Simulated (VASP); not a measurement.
# CoO (Fm-3m) in VASP: density of states with PBE

Aim: the density of states of CoO with PBE.

Everything below comes from runs of VASP 6.6.1. Logs are shortened: lines on timing, memory, paths and dates and some standing lists are left out, and cuts for length are marked.

## Step 1: The cell of the first run

Symmetry: Fm-3m, No. 225, cubic system. Conventional cell: a = 4.102 Å, b = 4.102 Å, c = 4.102 Å, α = 90.00°, β = 90.00°, γ = 90.00°. Within 2.7 Å of Co (site symmetry m-3m) lie 6 O at 2.05 Å. Within 2.7 Å of O (site symmetry m-3m) lie 6 Co at 2.05 Å.

## Step 2: Density of states, PBE

The input, POSCAR:

```
CoO
1.0
    0.0000000000      2.0508950814      2.0508950814
    2.0508950814      0.0000000000      2.0508950814
    2.0508950814      2.0508950814      0.0000000000
Co O
1 1
Direct
    0.0000000000      0.0000000000      0.0000000000
    0.5000000000      0.5000000000      0.5000000000
```

The input, INCAR.step1:

```
  PREC = Accurate
  ENCUT = 520
  EDIFF = 1E-7
  ISMEAR = 0
  SIGMA = 0.05
  LREAL = F
  LASPH = T
  NELM = 100
  ALGO = Normal
  ISIF = 2
  LWAVE = F
  LCHARG = T
  LMAXMIX = 4
  GGA = PE
  NBANDS = 14
```

The input, KPOINTS.step1:

```
regular mesh
0
Gamma
  14 14 14
```

The input, INCAR.step2:

```
  PREC = Accurate
  ENCUT = 520
  EDIFF = 1E-7
  ISMEAR = -5
  SIGMA = 0.05
  LREAL = F
  LASPH = T
  NELM = 100
  ALGO = Normal
  ISIF = 2
  LWAVE = F
  LCHARG = F
  LMAXMIX = 4
  GGA = PE
  LORBIT = 10
  NBANDS = 14
  NEDOS = 2001
  ICHARG = 11
```

The input, KPOINTS.step2:

```
regular mesh
0
Gamma
  21 21 21
```

Potentials or basis: VASP PAW PBE potentials, release 64 (Co, O).

The run is started by

```sh
> cat potpaw_PBE.64/Co/POTCAR potpaw_PBE.64/O/POTCAR > POTCAR
> cp INCAR.step1 INCAR
> cp KPOINTS.step1 KPOINTS
> mpirun -np 1 vasp_std > vasp.out
> cp INCAR.step2 INCAR
> cp KPOINTS.step2 KPOINTS
> mpirun -np 1 vasp_std > vasp.out
```

OUTCAR:

```text
PREC = Accurate
   ENCUT = 520
   EDIFF = 1E-7
   ISMEAR = -5
   LREAL = F
   LASPH = T
   NELM = 100
   ISIF = 2
   GGA = PE
   LORBIT = 10
   ICHARG = 11

 ion  position               nearest neighbor table
   1  0.000  0.000  0.000-   2 2.05   2 2.05   2 2.05   2 2.05   2 2.05   2 2.05
   2  0.500  0.500  0.500-   1 2.05   1 2.05   1 2.05   1 2.05   1 2.05   1 2.05

  LATTYP: Found a face centered cubic cell.
 ALAT       =     4.1017901628

  Lattice vectors:

 A1 = (   0.0000000000,   2.0508950814,   2.0508950814)
 A2 = (   2.0508950814,   0.0000000000,   2.0508950814)
 A3 = (   2.0508950814,   2.0508950814,   0.0000000000)

Analysis of symmetry for initial positions (statically):
=====================================================================
 Subroutine PRICEL returns:
 Original cell was already a primitive cell.

 Routine SETGRP: Setting up the symmetry group for a
 face centered cubic supercell.

 Subroutine GETGRP returns: Found 48 space group operations
 (whereof 48 operations were pure point group operations)
 out of a pool of 48 trial point group operations.

The static configuration has the point symmetry O_h .

Analysis of symmetry for dynamics (positions and initial velocities):
=====================================================================
 Subroutine PRICEL returns:
 Original cell was already a primitive cell.

 Routine SETGRP: Setting up the symmetry group for a
 face centered cubic supercell.

 Subroutine GETGRP returns: Found 48 space group operations
 (whereof 48 operations were pure point group operations)
 out of a pool of 48 trial point group operations.

The dynamic configuration has the point symmetry O_h .

 Subroutine INISYM returns: Found 48 space group operations
 (whereof 48 operations are pure point group operations),
 and found     1 'primitive' translations

----------------------------------------------------------------------------------------

                                     Primitive cell

  volume of cell :      17.2528

  direct lattice vectors                    reciprocal lattice vectors
     0.000000000  2.050895081  2.050895081    -0.243795992  0.243795992  0.243795992
     2.050895081  0.000000000  2.050895081     0.243795992 -0.243795992  0.243795992
     2.050895081  2.050895081  0.000000000     0.243795992  0.243795992 -0.243795992

  length of vectors
     2.900403639  2.900403639  2.900403639     0.422267044  0.422267044  0.422267044

  position of ions in fractional coordinates (direct lattice)
     0.000000000  0.000000000  0.000000000
     0.500000000  0.500000000  0.500000000

  ion indices of the primitive-cell ions
   primitive index   ion index
                 1           1
                 2           2

----------------------------------------------------------------------------------------

 KPOINTS: regular mesh

Automatic generation of k-mesh.
 Grid dimensions read from file:
 generate k-points for:   21   21   21

 Generating k-lattice:

  Cartesian coordinates                     Fractional coordinates (reciprocal lattice)
    -0.011609333  0.011609333  0.011609333     0.047619048  0.000000000  0.000000000
     0.011609333 -0.011609333  0.011609333     0.000000000  0.047619048  0.000000000
     0.011609333  0.011609333 -0.011609333     0.000000000  0.000000000  0.047619048

  Length of vectors
     0.020107954  0.020107954  0.020107954

  Shift w.r.t. Gamma in fractional coordinates (k-lattice)
     0.000000000  0.000000000  0.000000000

 TETIRR: Found   1276 inequivalent tetrahedra from    55566

 Subroutine IBZKPT returns following result:
 ===========================================

 Found    286 irreducible k-points:

 Following reciprocal coordinates:
            Coordinates               Weight
  0.000000  0.000000  0.000000      1.000000
  0.047619  0.000000  0.000000      8.000000
  0.095238  0.000000  0.000000      8.000000
  0.142857  0.000000  0.000000      8.000000
  0.190476  0.000000  0.000000      8.000000
  0.238095  0.000000  0.000000      8.000000
[... 16 lines left out ...]
 -0.428571  0.047619  0.000000     24.000000
 -0.380952  0.047619  0.000000     24.000000
 [... further k-points ...]
   k-points           NKPTS =    286   k-points in BZ     NKDIM =    286   number of bands    NBANDS=     14
   number of dos      NEDOS =   2001   number of ions     NIONS =      2
   total plane-waves  NPLWV =  13824
   dimension x,y,z NGX =    24 NGY =   24 NGZ =   24
   dimension x,y,z NGXF=    48 NGYF=   48 NGZF=   48
   ions per type =               1   1
   NGX,Y,Z   is equivalent  to a cutoff of  13.76, 13.76, 13.76 a.u.
   NGXF,Y,Z  is equivalent  to a cutoff of  27.51, 27.51, 27.51 a.u.
 SYSTEM =  unknown system
   PREC   = accura    normal or accurate (medium, high low for compatibility)
   ISTART =      0    job   : 0-new  1-cont  2-samecut
   ICHARG =     11    charge: 1-file 2-atom 10-const
   ISPIN  =      1    spin polarized calculation?
   LNONCOLLINEAR =      F non collinear calculations
   LSORBIT =      F    spin-orbit coupling
   LASPH  =      T    aspherical Exc in radial PAW
   ENCUT  =  520.0 eV  38.22 Ry    6.18 a.u.   5.39  5.39  5.39*2*pi/ulx,y,z
   NELM   =    100;   NELMIN=  2; NELMDL=  0     # of ELM steps
   EDIFF  = 0.1E-06   stopping-criterion for ELM
   LREAL  =      F    real-space projection
   EDIFFG = 0.1E-05   stopping-criterion for IOM
   NSW    =      0    number of steps for IOM
   IBRION =     -1    ionic relax: 0-MD 1-quasi-New 2-CG
   NFREE  =      0    steps in history (QN), initial steepest desc. (CG)
   ISIF   =      2    stress and relaxation
   ISYM   =      2    0-nonsym 1-usesym 2-fastsym
   POTIM  = 0.5000    time-step for ionic-motion
   TEBEG  =    0.0;   TEEND  =   0.0 temperature during run
   PSTRESS=    0.0 pullay stress
   NELECT =      15.0000    total number of electrons
   NUPDOWN=      -1.0000    fix difference up-down
   EMIN   =  10.00;   EMAX   =-10.00  energy-range for DOS
   EFERMI =   0.00;   METHOD = LEGACY
   ISMEAR =    -5;   SIGMA  =   0.05  broadening in eV -4-tet -1-fermi 0-gaus
   EFERMI_NEDOS =   21; number of points for ismear=-14 and -15
   IALGO  =     38    algorithm
   IMIX   =      4    mixing-type and parameters
     AMIX     =   0.40;   BMIX     =  1.00
     AMIX_MAG =   1.60;   BMIX_MAG =  1.00
  volume/ion in A,a.u.               =       8.63        58.21
  Fermi-wavevector in a.u.,A,eV,Ry     =   1.562494  2.952686 33.217111  2.441389
  Thomas-Fermi vector in A             =   2.665405
   LORBIT       =     10    0 simple, 1 ext, 2 COOP (PROOUT), +10 PAW based schemes
   GGA     = PE    functional components
   LHFCALC =     F    Hartree Fock is set to
   AEXX    =    0.0000 exact exchange contribution
   IVDW    =     0    specifies the selected vdW correction
   LEPSILON=     F    determine dielectric tensor
   LRPA    =     F    only Hartree local field effects (RPA)
 non-spin polarized calculation
 Fermi weights with tetrahedron method with Bloechl corrections
  energy-cutoff  :      520.00
  volume of cell :       17.25
 maximum number of plane-waves:       483
 NGX is ok and might be reduce to    24

 number of electron      15.0000002 magnetization

 Free energy of the ion-electron system (eV)
  ---------------------------------------------------
  ext. energy  EPLUGINS =         0.00000000
  ---------------------------------------------------
  free energy    TOTEN  =       -12.71480484 eV

  energy without entropy =      -12.71480484  energy(sigma->0) =      -12.71480484

 E-fermi :   9.4579     XC(G=0): -13.0844

 val. band max:        9.4946525558   @ k =   0.2381   0.0476   0.0000
 cond. band min:       9.4392292635   @ k =   0.1905   0.0000   0.0000
 fundamental gap:     -0.0554232922
 Fermi energy:         9.4579001571

 k-point     1 :       0.0000    0.0000    0.0000
  band No.  band energies     occupation
      1     -11.9669      2.00000
      2       5.6158      2.00000
      3       5.6158      2.00000
      4       5.6158      2.00000
      5       7.7323      2.00000
      6       7.7323      2.00000
      7       7.7323      2.00000
      8       8.1955      2.00000
      9       8.1956      2.00000
     10      11.3591      0.00000
     11      26.8102      0.00000
     12      28.9927      0.00000
     13      28.9927      0.00000
     14      28.9927      0.00000

 k-point     2 :       0.0476    0.0000    0.0000
  band No.  band energies     occupation
      1     -11.9391      2.00000
      2       5.4137      2.00000
      3       5.5085      2.00000
      4       5.5085      2.00000
      5       7.7646      2.00000
      6       7.7646      2.00000
      7       7.7885      2.00000
      8       8.3060      2.00000
      9       8.3061      2.00000
     10      11.5150      0.00000
     11      26.3757      0.00000
     12      28.9367      0.00000
     13      28.9367      0.00000
     14      29.2499      0.00000

 k-point     3 :       0.0952    0.0000    0.0000
  band No.  band energies     occupation
      1     -11.8569      2.00000
      2       4.9012      2.00000
      3       5.2400      2.00000
      4       5.2400      2.00000
      5       7.8423      2.00000
      6       7.8424      2.00000
      7       7.9101      2.00000
      8       8.6012      2.00000
      9       8.6013      2.00000
     10      11.9371      0.00000
     11      25.4481      0.00000
     12      28.7253      0.00000
     13      28.7253      0.00000
     14      29.6885      0.00000

 k-point     4 :       0.1429    0.0000    0.0000
  band No.  band energies     occupation
      1     -11.7247      2.00000
      2       4.2271      2.00000
      3       4.8988      2.00000
      4       4.8988      2.00000
      5       7.9503      2.00000
      6       7.9504      2.00000
      7       8.0475      2.00000
      8       9.0009      2.00000
      9       9.0009      2.08564
     10      12.5249      0.00000
     11      24.3769      0.00000
     12      28.2752      0.00000
     13      28.2752      0.00000
     14      30.0736      0.00000

 k-point     5 :       0.1905    0.0000    0.0000
  band No.  band energies     occupation
      1     -11.5508      2.00000
      2       3.4923      2.00000
      3       4.5440      2.00000
      4       4.5440      2.00000
      5       8.0836      2.00000
      6       8.0836      2.00000
      7       8.1944      2.00000
      8       9.4392      1.69282
      9       9.4392      0.66637
     10      13.1785      0.00000
     11      23.3018      0.00000
[... 276 lines left out ...]
 k-point    22 :      -0.4762    0.0476    0.0000
  band No.  band energies     occupation
      1     -10.4787      2.00000
      2       0.4694      2.00000
      3       3.2455      2.00000
      4       3.2705      2.00000
      5       8.8028      2.00000
      6       8.8180      2.00000
      7       9.1574      2.00000
      8      11.1454      0.00000
      9      11.2334      0.00000
     10      15.1802      0.00000
     11      20.1109      0.00000
     12      23.8880      0.00000
     13      24.1743      0.00000
     14      32.4093      0.00000

 k-point    23 :      -0.4286    0.0476    0.0000
  band No.  band energies     occupation
      1     -10.5307      2.00000
      2       0.5867      2.00000
      3       3.2971      2.00000
      4       3.3057      2.00000
      5       8.7607      2.00000
      6       8.7896      2.00000
      7       9.1065      2.00000
      8      11.0128      0.00000
      9      11.2314      0.00000
     10      15.1801      0.00000
     11      20.1576      0.00000
     12      24.0072      0.00000
     13      24.3183      0.00000
     14      32.2903      0.00000

 k-point    24 :      -0.3810    0.0476    0.0000
  band No.  band energies     occupation
      1     -10.6533      2.00000
      2       0.8717      2.00000
      3       3.3883      2.00000
      4       3.4317      2.00000
      5       8.6604      2.00000
      6       8.7154      2.00000
      7       8.9974      2.00000
      8      10.7891      0.00000
      9      11.1232      0.00000
     10      15.1366      0.00000
     11      20.3139      0.00000
     12      24.3045      0.00000
     13      24.6668      0.00000
     14      32.0418      0.00000

 [... further k-points ...]

------------------------ aborting loop because EDIFF is reached ----------------------------------------

  FORCE on cell =-STRESS in cart. coord.  units (eV):
  Direction    XX          YY          ZZ          XY          YZ          ZX
  --------------------------------------------------------------------------------------
  -------------------------------------------------------------------------------------
  Total       -0.1089029     -0.1089029     -0.1089029      0.0000000     -0.0000000      0.0000000
  in kB      -10.1132235    -10.1132235    -10.1132235      0.0000000     -0.0000000      0.0000000
  external PRESSURE =     -10.1132235 kB  Pullay stress =       0.0000000 kB

 VOLUME and BASIS-vectors are now :
 -----------------------------------------------------------------------------
  energy-cutoff  :      520.00
  volume of cell :       17.25
      direct lattice vectors                 reciprocal lattice vectors
     0.000000000  2.050895081  2.050895081    -0.243795992  0.243795992  0.243795992
     2.050895081  0.000000000  2.050895081     0.243795992 -0.243795992  0.243795992
     2.050895081  2.050895081  0.000000000     0.243795992  0.243795992 -0.243795992

 POSITION                                       TOTAL-FORCE (eV/Angst)
 -----------------------------------------------------------------------------------
      0.00000      0.00000      0.00000         0.000000      0.000000     -0.000000
      2.05090      2.05090      2.05090         0.000000     -0.000000      0.000000
 -----------------------------------------------------------------------------------
    total drift:                                0.000000     -0.000000     -0.000000

  FREE ENERGIE OF THE ION-ELECTRON SYSTEM (eV)
  ---------------------------------------------------
  free  energy   TOTEN  =       -12.7148048360 eV

  energy  without entropy=      -12.7148048360  energy(sigma->0) =      -12.71480484

 total charge

# of ion       s       p       d       tot
------------------------------------------
    1        0.308   0.403   7.399   8.110
    2        1.554   3.424   0.000   4.978
--------------------------------------------------
tot          1.862   3.827   7.399  13.088
```

It took 33 s on 1 thread of Intel Xeon Platinum 8488C (Sapphire Rapids), shared host; peak memory 0.2 GiB.

Results:

| Property | Result |
| --- | --- |
| Valence electrons inside the program's atomic spheres | Co 8.11; O 4.98 |

Levels at points of the mesh, in eV from the Fermi level:
| k point | band 6 | band 7 | band 8 | band 9 | band 10 | band 11 |
| --- | --- | --- | --- | --- | --- | --- |
| (0.00, 0.00, 0.00) | -1.73 | -1.73 | -1.26 | -1.26 | 1.90 | 17.35 |

Caveat: an odd number of electrons without spin polarisation forces a metal; a magnetic or distorted state may lie lower; the run has no spin polarisation; semilocal functionals often make such compounds metallic where correlation or magnetic order opens a gap, which also shifts bond lengths; tetrahedron occupations give inexact forces and stress in metals. Spin polarisation is off, so any magnetic state and its effect on volume and gap are missing.
